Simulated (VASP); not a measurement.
# GaN (Fm-3m) in VASP: further runs

GaN is run at these levels: PBE, HSE06; tasks: single point.

Program: VASP 6.6.1. These are calculated values, not measurements. Logs are shortened: lines on timing, memory, paths and dates and some standing lists are left out, and cuts for length are marked.

### Step 1. The cell of the first run

Symmetry: Fm-3m, No. 225, cubic system. Conventional cell: a = 4.217 Å, b = 4.217 Å, c = 4.217 Å, α = 90.00°, β = 90.00°, γ = 90.00°. Within 2.8 Å of Ga (site symmetry m-3m) lie 6 N at 2.11 Å. N (site symmetry m-3m) has 6 Ga at 2.11 Å within 2.8 Å.

### Step 2. Single point, PBE

Input file INCAR:

```
SYSTEM = GaN
PREC = Accurate ; ENCUT = 600
EDIFF = 1E-6 ; ISMEAR = 0
SIGMA = 0.01 ; LREAL = .False.
LASPH = .True. ; NELM = 120
ALGO = Normal ; ISIF = 2
LWAVE = .False. ; LCHARG = .False.
GGA = PE ; NBANDS = 16
GGA_COMPAT = .False.
```

Input file KPOINTS:

```
regular mesh
0
Gamma
  4 4 4
  0 0 0
```

Input file POSCAR:

```
GaN
1.0
    0.0000000000      2.1085152350      2.1085152350
    2.1085152350      0.0000000000      2.1085152350
    2.1085152350      2.1085152350      0.0000000000
Ga N
1 1
Direct
    0.0000000000      0.0000000000      0.0000000000
    0.5000000000      0.5000000000      0.5000000000
```

Potentials or basis: VASP PAW PBE potentials, release 64 (Ga_d, N).

Launch:

```console
$ cat potpaw_PBE.64/Ga_d/POTCAR potpaw_PBE.64/N/POTCAR > POTCAR
$ mpirun -np 1 vasp_std > vasp.out
```

OUTCAR:

```text
SYSTEM = GaN
   PREC = Accurate
   ENCUT = 600
   EDIFF = 1E-6
   ISMEAR = 0
   LREAL = .False.
   LASPH = .True.
   NELM = 120
   ISIF = 2
   GGA = PE

 ion  position               nearest neighbor table
   1  0.000  0.000  0.000-   2 2.11   2 2.11   2 2.11   2 2.11   2 2.11   2 2.11
   2  0.500  0.500  0.500-   1 2.11   1 2.11   1 2.11   1 2.11   1 2.11   1 2.11

  LATTYP: Found a face centered cubic cell.
 ALAT       =     4.2170304700

  Lattice vectors:

 A1 = (   0.0000000000,   2.1085152350,   2.1085152350)
 A2 = (   2.1085152350,   0.0000000000,   2.1085152350)
 A3 = (   2.1085152350,   2.1085152350,   0.0000000000)

Analysis of symmetry for initial positions (statically):
=====================================================================
 Subroutine PRICEL returns:
 Original cell was already a primitive cell.

 Routine SETGRP: Setting up the symmetry group for a
 face centered cubic supercell.

 Subroutine GETGRP returns: Found 48 space group operations
 (whereof 48 operations were pure point group operations)
 out of a pool of 48 trial point group operations.

The static configuration has the point symmetry O_h .

Analysis of symmetry for dynamics (positions and initial velocities):
=====================================================================
 Subroutine PRICEL returns:
 Original cell was already a primitive cell.

 Routine SETGRP: Setting up the symmetry group for a
 face centered cubic supercell.

 Subroutine GETGRP returns: Found 48 space group operations
 (whereof 48 operations were pure point group operations)
 out of a pool of 48 trial point group operations.

The dynamic configuration has the point symmetry O_h .

 Subroutine INISYM returns: Found 48 space group operations
 (whereof 48 operations are pure point group operations),
 and found     1 'primitive' translations

----------------------------------------------------------------------------------------

                                     Primitive cell

  volume of cell :      18.7482

  direct lattice vectors                    reciprocal lattice vectors
     0.000000000  2.108515235  2.108515235    -0.237133691  0.237133691  0.237133691
     2.108515235  0.000000000  2.108515235     0.237133691 -0.237133691  0.237133691
     2.108515235  2.108515235  0.000000000     0.237133691  0.237133691 -0.237133691

  length of vectors
     2.981890842  2.981890842  2.981890842     0.410727601  0.410727601  0.410727601

  position of ions in fractional coordinates (direct lattice)
     0.000000000  0.000000000  0.000000000
     0.500000000  0.500000000  0.500000000

  ion indices of the primitive-cell ions
   primitive index   ion index
                 1           1
                 2           2

----------------------------------------------------------------------------------------

 KPOINTS: regular mesh

Automatic generation of k-mesh.
 Grid dimensions read from file:
 generate k-points for:    4    4    4

 Generating k-lattice:

  Cartesian coordinates                     Fractional coordinates (reciprocal lattice)
    -0.059283423  0.059283423  0.059283423     0.250000000  0.000000000  0.000000000
     0.059283423 -0.059283423  0.059283423     0.000000000  0.250000000  0.000000000
     0.059283423  0.059283423 -0.059283423     0.000000000  0.000000000  0.250000000

  Length of vectors
     0.102681900  0.102681900  0.102681900

  Shift w.r.t. Gamma in fractional coordinates (k-lattice)
     0.000000000  0.000000000  0.000000000

 Subroutine IBZKPT returns following result:
 ===========================================

 Found      8 irreducible k-points:

 Following reciprocal coordinates:
            Coordinates               Weight
  0.000000  0.000000  0.000000      1.000000
  0.250000  0.000000  0.000000      8.000000
  0.500000  0.000000  0.000000      4.000000
  0.250000  0.250000  0.000000      6.000000
  0.500000  0.250000  0.000000     24.000000
 -0.250000  0.250000  0.000000     12.000000
  0.500000  0.500000  0.000000      3.000000
 -0.250000  0.500000  0.250000      6.000000
   k-points           NKPTS =      8   k-points in BZ     NKDIM =      8   number of bands    NBANDS=     16
   number of dos      NEDOS =    301   number of ions     NIONS =      2
   total plane-waves  NPLWV =  13824
   dimension x,y,z NGX =    24 NGY =   24 NGZ =   24
   dimension x,y,z NGXF=    48 NGYF=   48 NGZF=   48
   ions per type =               1   1
   NGX,Y,Z   is equivalent  to a cutoff of  13.38, 13.38, 13.38 a.u.
   NGXF,Y,Z  is equivalent  to a cutoff of  26.76, 26.76, 26.76 a.u.
 SYSTEM =  GaN
   PREC   = accura    normal or accurate (medium, high low for compatibility)
   ISTART =      0    job   : 0-new  1-cont  2-samecut
   ICHARG =      2    charge: 1-file 2-atom 10-const
   ISPIN  =      1    spin polarized calculation?
   LNONCOLLINEAR =      F non collinear calculations
   LSORBIT =      F    spin-orbit coupling
   LASPH  =      T    aspherical Exc in radial PAW
   ENCUT  =  600.0 eV  44.10 Ry    6.64 a.u.   5.96  5.96  5.96*2*pi/ulx,y,z
   NELM   =    120;   NELMIN=  2; NELMDL= -5     # of ELM steps
   EDIFF  = 0.1E-05   stopping-criterion for ELM
   LREAL  =      F    real-space projection
   EDIFFG = 0.1E-04   stopping-criterion for IOM
   NSW    =      0    number of steps for IOM
   IBRION =     -1    ionic relax: 0-MD 1-quasi-New 2-CG
   NFREE  =      0    steps in history (QN), initial steepest desc. (CG)
   ISIF   =      2    stress and relaxation
   ISYM   =      2    0-nonsym 1-usesym 2-fastsym
   POTIM  = 0.5000    time-step for ionic-motion
   TEBEG  =    0.0;   TEEND  =   0.0 temperature during run
   PSTRESS=    0.0 pullay stress
   NELECT =      18.0000    total number of electrons
   NUPDOWN=      -1.0000    fix difference up-down
   EMIN   =  10.00;   EMAX   =-10.00  energy-range for DOS
   EFERMI =   0.00;   METHOD = LEGACY
   ISMEAR =     0;   SIGMA  =   0.01  broadening in eV -4-tet -1-fermi 0-gaus
   EFERMI_NEDOS =   21; number of points for ismear=-14 and -15
   IALGO  =     38    algorithm
   IMIX   =      4    mixing-type and parameters
     AMIX     =   0.40;   BMIX     =  1.00
     AMIX_MAG =   1.60;   BMIX_MAG =  1.00
  volume/ion in A,a.u.               =       9.37        63.26
  Fermi-wavevector in a.u.,A,eV,Ry     =   1.615024  3.051952 35.488101  2.608302
  Thomas-Fermi vector in A             =   2.709838
   LORBIT       =      0    0 simple, 1 ext, 2 COOP (PROOUT), +10 PAW based schemes
   GGA     = PE    functional components
   LHFCALC =     F    Hartree Fock is set to
   AEXX    =    0.0000 exact exchange contribution
   IVDW    =     0    specifies the selected vdW correction
   LEPSILON=     F    determine dielectric tensor
   LRPA    =     F    only Hartree local field effects (RPA)
 non-spin polarized calculation
 Gauss-broadening in eV      SIGMA  =   0.01
  energy-cutoff  :      600.00
  volume of cell :       18.75
 maximum number of plane-waves:       636
   NGX = 11   NGY = 11   NGZ = 11

 number of electron      18.0000008 magnetization

 Free energy of the ion-electron system (eV)
  ---------------------------------------------------
  ext. energy  EPLUGINS =         0.00000000
  ---------------------------------------------------
  free energy    TOTEN  =       -11.04799833 eV

  energy without entropy =      -11.04799833  energy(sigma->0) =      -11.04799833

 E-fermi :   7.9933     XC(G=0): -13.1092

 val. band max:        7.8988117501   @ k =   0.5000   0.0000   0.0000
 cond. band min:       8.6163278849   @ k =   0.5000   0.5000   0.0000
 fundamental gap:      0.7175161348
 Fermi energy:         7.9933497252

 k-point     1 :       0.0000    0.0000    0.0000
  band No.  band energies     occupation
      1      -9.3360      2.00000
      2      -6.0476      2.00000
      3      -6.0476      2.00000
      4      -6.0476      2.00000
      5      -5.9500      2.00000
      6      -5.9500      2.00000
[... 8 lines left out ...]
     15      23.8988      0.00000
     16      23.8988      0.00000

 k-point     2 :       0.2500    0.0000    0.0000
  band No.  band energies     occupation
      1      -8.1638      2.00000
      2      -6.0925      2.00000
      3      -6.0925      2.00000
      4      -6.0880      2.00000
      5      -5.9190      2.00000
      6      -5.9190      2.00000
[... 8 lines left out ...]
     15      25.9083      0.00000
     16      25.9083      0.00000

 k-point     3 :       0.5000    0.0000    0.0000
  band No.  band energies     occupation
      1      -6.2602      2.00000
      2      -6.2053      2.00000
      3      -6.2053      2.00000
      4      -6.1454      2.00000
      5      -5.8161      2.00000
      6      -5.8161      2.00000
[... 8 lines left out ...]
     15      31.2346      0.00000
     16      31.2346      0.00000

 k-point     4 :       0.2500    0.2500    0.0000
  band No.  band energies     occupation
      1      -8.0739      2.00000
      2      -6.1401      2.00000
      3      -5.9222      2.00000
      4      -5.9222      2.00000
      5      -5.8940      2.00000
      6      -5.8440      2.00000
[... 8 lines left out ...]
     15      31.2648      0.00000
     16      31.5418      0.00000

 k-point     5 :       0.5000    0.2500    0.0000
  band No.  band energies     occupation
      1      -7.3680      2.00000
      2      -6.1524      2.00000
      3      -6.0232      2.00000
      4      -5.9406      2.00000
      5      -5.7963      2.00000
      6      -4.3781      2.00000
[... 8 lines left out ...]
     15      31.4921      0.00000
     16      32.0938      0.00000

 k-point     6 :      -0.2500    0.2500    0.0000
  band No.  band energies     occupation
      1      -7.1982      2.00000
      2      -6.1223      2.00000
      3      -6.1188      2.00000
      4      -6.0645      2.00000
      5      -5.8936      2.00000
      6      -5.1815      2.00000
[... 8 lines left out ...]
     15      28.4422      0.00000
     16      28.6604      0.00000

 k-point     7 :       0.5000    0.5000    0.0000
  band No.  band energies     occupation
      1      -7.7819      2.00000
      2      -6.2336      2.00000
      3      -5.8378      2.00000
      4      -5.7615      2.00000
      5      -5.7615      2.00000
      6      -2.9588      2.00000
[... 8 lines left out ...]
     15      35.6827      0.00000
     16      36.1678      0.00000

 k-point     8 :      -0.2500    0.5000    0.2500
  band No.  band energies     occupation
      1      -7.4471      2.00000
      2      -6.0422      2.00000
      3      -6.0422      2.00000
      4      -6.0263      2.00000
      5      -5.7614      2.00000
      6      -3.1893      2.00000
[... 8 lines left out ...]
     15      26.6781      0.00000
     16      35.8502      0.00000

------------------------ aborting loop because EDIFF is reached ----------------------------------------

  FORCE on cell =-STRESS in cart. coord.  units (eV):
  Direction    XX          YY          ZZ          XY          YZ          ZX
  --------------------------------------------------------------------------------------
  -------------------------------------------------------------------------------------
  Total        0.9615267      0.9615267      0.9615267      0.0000000      0.0000000      0.0000000
  in kB       82.1696981     82.1696981     82.1696981      0.0000000      0.0000000      0.0000000
  external PRESSURE =      82.1696981 kB  Pullay stress =       0.0000000 kB

 VOLUME and BASIS-vectors are now :
 -----------------------------------------------------------------------------
  energy-cutoff  :      600.00
  volume of cell :       18.75
      direct lattice vectors                 reciprocal lattice vectors
     0.000000000  2.108515235  2.108515235    -0.237133691  0.237133691  0.237133691
     2.108515235  0.000000000  2.108515235     0.237133691 -0.237133691  0.237133691
     2.108515235  2.108515235  0.000000000     0.237133691  0.237133691 -0.237133691

 POSITION                                       TOTAL-FORCE (eV/Angst)
 -----------------------------------------------------------------------------------
      0.00000      0.00000      0.00000        -0.000000      0.000000      0.000000
      2.10852      2.10852      2.10852         0.000000     -0.000000     -0.000000
 -----------------------------------------------------------------------------------
    total drift:                                0.000000     -0.000000     -0.000000

  FREE ENERGIE OF THE ION-ELECTRON SYSTEM (eV)
  ---------------------------------------------------
  free  energy   TOTEN  =       -11.0479983299 eV

  energy  without entropy=      -11.0479983299  energy(sigma->0) =      -11.04799833
```

Run time: 3 s. Hardware: 1 thread of Intel Xeon Platinum 8488C (Sapphire Rapids), shared host; peak memory 0.13 GiB.

Results:

- Free energy: -11.0480 eV
- Pressure: 8.2 GPa
- Band gap on the k mesh: 0.72 eV (least direct gap 2.80 eV)

Caveat: the k points lie up to 0.65 Å⁻¹ apart; the structure was generated, so it needn't be the stable form of GaN.

(Part 1 of 3 ends here.)
